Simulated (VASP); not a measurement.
**Ta: electric field gradients with PBE**

Ta:

```
Ta
1.0
     0.00000    3.05330    3.05330
     3.05330    0.00000    3.05330
     3.05330    3.05330    0.00000
Ta
2
Direct
  0.00000 0.00000 0.00000
  0.25000 0.25000 0.25000
```

```yaml
Program: VASP 6.6.1
Task: electric field gradients
Functional: PBE
Potentials_or_basis: VASP PAW PBE potentials, release 64 (Ta_pv)
Cutoff: 520 eV
k_mesh: 9 × 9 × 9
Occupations: fermi-dirac, width 0.03 eV
Spin: no spin polarisation
Dipole_correction: no
Further_INCAR_settings: ALGO = Normal; EDIFF = 1e-08; NBANDS = 18
```

| Item | Value |
| --- | --- |
| Pressure | 0.0 GPa |
| Band gap on the k mesh | zero (band 11 reaches 2.36 eV, above the bottom of band 12 at 1.70 eV) |

Levels at points of the mesh, in eV from the Fermi level:
```tsv
k point	band 7	band 8	band 9	band 10	band 11	band 12	band 13	band 14	band 15	band 16
(0.00, 0.00, 0.00)	-5.57	-0.95	-0.95	-0.29	-0.29	-0.29	2.01	2.01	2.01	5.79
```

Run time: 42 s on 1 thread of Intel Xeon 8259CL, on a shared host, peak memory 0.18 GiB.

Caveat: without QUAD_EFG the Cq values of the log hold for a quadrupole moment of 1 mb, not for the nuclei; spin-orbit coupling is left out, which moves the levels of the heavy elements.
